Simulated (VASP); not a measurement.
# MnSb (P6_3/mmc) in VASP: a series of runs, part 2 of 2

VASP 6.6.1. The steps go on from the part before.

## Step 3: Single point, PBE, collinear spin

INCAR

```
SYSTEM = MnSb
PREC = Accurate
ENCUT = 500
EDIFF = 1E-6
ISMEAR = 0
SIGMA = 0.1
LREAL = .FALSE.
LASPH = .TRUE.
NELM = 200
ALGO = Normal
ISIF = 2
LWAVE = .FALSE.
LCHARG = .TRUE.
ISPIN = 2
MAGMOM = 3.77 3.77 -0.14 -0.14
LORBIT = 11
LMAXMIX = 4
GGA = PE
LELF = .TRUE.
LVHAR = .TRUE.
NBANDS = 30
ISYM = 0
GGA_COMPAT = .FALSE.
```

KPOINTS

```
Automatic mesh
0
G
  1 4 2
  0 0 0
```

POSCAR

```
MnSb
1.0
    4.1299978706      0.0000000000      0.0000000000
   -2.0649989353      3.5766830735      0.0000000000
    0.0000000000      0.0000000000      5.8000000000
Mn Sb
2 2
Direct
    0.0000000000      0.0000000000      0.0000000000
    0.0000000000      0.0000000000      0.5000000000
    0.3333333333      0.6666666667      0.2500000000
    0.6666666667      0.3333333333      0.7500000000
```

Potentials or basis: VASP PAW PBE potentials, release 64 (Mn_pv, Sb).

On the command line:

```sh
cat potpaw_PBE.64/Mn_pv/POTCAR potpaw_PBE.64/Sb/POTCAR > POTCAR
mpirun -np 1 vasp_std > vasp.out
```

OUTCAR:

```text
SYSTEM = MnSb
   PREC = Accurate
   ENCUT = 500
   EDIFF = 1E-6
   ISMEAR = 0
   LREAL = .FALSE.
   LASPH = .TRUE.
   NELM = 200
   ISIF = 2
   ISPIN = 2
   LORBIT = 11
   GGA = PE
   ISYM = 0

 ion  position               nearest neighbor table
   1  0.000  0.000  0.000-   3 2.79   4 2.79   3 2.79   4 2.79   4 2.79   3 2.79   2 2.90   2 2.90

   2  0.000  0.000  0.500-   3 2.79   4 2.79   3 2.79   4 2.79   4 2.79   3 2.79   1 2.90   1 2.90

   3  0.333  0.667  0.250-   1 2.79   2 2.79   1 2.79   2 2.79   1 2.79   2 2.79   4 3.75   4 3.75
                             4 3.75   4 3.75   4 3.75   4 3.75
   4  0.667  0.333  0.750-   1 2.79   2 2.79   1 2.79   2 2.79   1 2.79   2 2.79   3 3.75   3 3.75
                             3 3.75   3 3.75   3 3.75   3 3.75

IMPORTANT INFORMATION: All symmetrisations will be switched off!
NOSYMM: (Re-)initialisation of all symmetry stuff for point group C_1.

----------------------------------------------------------------------------------------

                                     Primitive cell

  volume of cell :      85.6758

  direct lattice vectors                    reciprocal lattice vectors
     4.129997871  0.000000000  0.000000000     0.242130875  0.139794326  0.000000000
[... 555 lines left out ...]
  -------------------------------------------------------------------------------------
  Total       -1.9621288     -3.0145819     -2.2259922     -0.0000217      0.0003570      0.0000621
  in kB      -36.6927120    -56.3740701    -41.6270784     -0.0004051      0.0066753      0.0011613
  external PRESSURE =     -44.8979535 kB  Pullay stress =       0.0000000 kB

 VOLUME and BASIS-vectors are now :
 -----------------------------------------------------------------------------
  energy-cutoff  :      500.00
  volume of cell :       85.68
      direct lattice vectors                 reciprocal lattice vectors
     4.129997871  0.000000000  0.000000000     0.242130875  0.139794326  0.000000000
    -2.064998935  3.576683073  0.000000000     0.000000000  0.279588652  0.000000000
     0.000000000  0.000000000  5.800000000     0.000000000  0.000000000  0.172413793

 POSITION                                       TOTAL-FORCE (eV/Angst)
 -----------------------------------------------------------------------------------
      0.00000      0.00000      0.00000         0.000003     -0.000000     -0.000000
      0.00000      0.00000      2.90000        -0.000001      0.000000      0.000000
     -0.00000      2.38446      1.45000         0.000001      0.002677     -0.000025
      2.06500      1.19223      4.35000        -0.000002     -0.002677      0.000026
 -----------------------------------------------------------------------------------
    total drift:                                0.000003      0.000000     -0.000000

  FREE ENERGIE OF THE ION-ELECTRON SYSTEM (eV)
  ---------------------------------------------------
  free  energy   TOTEN  =       -23.4416193855 eV

  energy  without entropy=      -23.4184713122  energy(sigma->0) =      -23.43004535

 total charge

# of ion       s       p       d       tot
------------------------------------------
    1        0.252   6.166   5.182  11.600
    2        0.252   6.166   5.182  11.600
    3        1.121   1.255   0.055   2.431
    4        1.121   1.255   0.055   2.431
--------------------------------------------------
tot          2.745  14.842  10.474  28.061

 magnetization (x)

# of ion       s       p       d       tot
------------------------------------------
    1        0.028   0.009   2.679   2.715
    2        0.028   0.009   2.679   2.715
    3        0.010  -0.163  -0.001  -0.155
    4        0.010  -0.163  -0.001  -0.155
--------------------------------------------------
tot          0.076  -0.308   5.354   5.122
```

OSZICAR:

```text
N       E                     dE             d eps       ncg     rms          rms(c)
DAV:   1     0.319720596736E+03    0.31972E+03   -0.18353E+04   792   0.115E+03
DAV:   2    -0.748064524602E+01   -0.32720E+03   -0.31298E+03   762   0.340E+02
DAV:   3    -0.244330012612E+02   -0.16952E+02   -0.16386E+02   854   0.854E+01
DAV:   4    -0.247884094600E+02   -0.35541E+00   -0.35294E+00   816   0.119E+01
DAV:   5    -0.247959745122E+02   -0.75651E-02   -0.75648E-02   832   0.198E+00    0.148E+01
DAV:   6    -0.281145786885E+02   -0.33186E+01   -0.22578E+01   774   0.465E+01    0.247E+01
DAV:   7    -0.233267138695E+02    0.47879E+01   -0.13651E+01   792   0.346E+01    0.462E+00
DAV:   8    -0.234339927234E+02   -0.10728E+00   -0.60250E-01   738   0.404E+00    0.215E+00
DAV:   9    -0.234373167572E+02   -0.33240E-02   -0.66662E-02   792   0.191E+00    0.118E+00
DAV:  10    -0.234412202101E+02   -0.39035E-02   -0.16924E-02   862   0.110E+00    0.742E-01
DAV:  11    -0.234498404794E+02   -0.86203E-02   -0.57627E-02   836   0.213E+00    0.143E+00
DAV:  12    -0.234411371522E+02    0.87033E-02   -0.14050E-02   842   0.154E+00    0.210E-01
DAV:  13    -0.234414819391E+02   -0.34479E-03   -0.10599E-03   762   0.221E-01    0.109E-01
DAV:  14    -0.234415780215E+02   -0.96082E-04   -0.20835E-04   780   0.118E-01    0.484E-02
DAV:  15    -0.234416120938E+02   -0.34072E-04   -0.28195E-05   768   0.407E-02    0.254E-02
DAV:  16    -0.234416181410E+02   -0.60472E-05   -0.58432E-06   780   0.197E-02    0.132E-02
DAV:  17    -0.234416192220E+02   -0.10810E-05   -0.44676E-06   748   0.143E-02    0.484E-03
DAV:  18    -0.234416193855E+02   -0.16357E-06   -0.80168E-07   496   0.615E-03
   1 F= -.23441619E+02 E0= -.23430045E+02  d E =-.231481E-01  mag=     5.0588
```

stdout:

```text
POSCAR found type information on POSCAR MnSb
 POSCAR found :  2 types and       4 ions
 scaLAPACK will be used
 LDA part: xc-table for (Slater+PW92), standard interpolation
 -----------------------------------------------------------------------------
|                                                                             |
|           W    W    AA    RRRRR   N    N  II  N    N   GGGG   !!!           |
|           W    W   A  A   R    R  NN   N  II  NN   N  G    G  !!!           |
|           W    W  A    A  R    R  N N  N  II  N N  N  G       !!!           |
|           W WW W  AAAAAA  RRRRR   N  N N  II  N  N N  G  GGG   !            |
|           WW  WW  A    A  R   R   N   NN  II  N   NN  G    G                |
|           W    W  A    A  R    R  N    N  II  N    N   GGGG   !!!           |
|                                                                             |
|     Your reciprocal lattice and k-lattice belong to different lattice       |
|     classes:                                                                |
|                                                                             |
|        The reciprocal lattice is hexagonal,                                 |
|        whereas your k-lattice is simple orthorhombic.                       |
|                                                                             |
|     Results are often still useful ...                                      |
|                                                                             |
 -----------------------------------------------------------------------------

 POSCAR, INCAR and KPOINTS ok, starting setup
 FFT: planning ... GRIDC
 FFT: planning ... GRID_SOFT
 FFT: planning ... GRID
 WAVECAR not read
 entering main loop
```

Run time: 54 s. Hardware: 1 thread of Intel Xeon 8259CL, shared host; peak memory 0.19 GiB.

What came out:

* Free energy: -23.4416 eV
* Pressure: -4.5 GPa
* Net moment: 5.06 μB per cell
* Site moments: Mn +2.71; Sb -0.15 μB
* Valence electrons inside the program's atomic spheres: Mn 11.60; Sb 2.43

Forces on the atoms (eV/Å):
```
Mn   0.000  0.000  0.000
Mn   0.000  0.000  0.000
Sb   0.000  0.003  0.000
Sb   0.000 -0.003  0.000
```

Caveat: the k points lie up to 1.52 Å⁻¹ apart, too coarse for converged energies, forces and pressures.
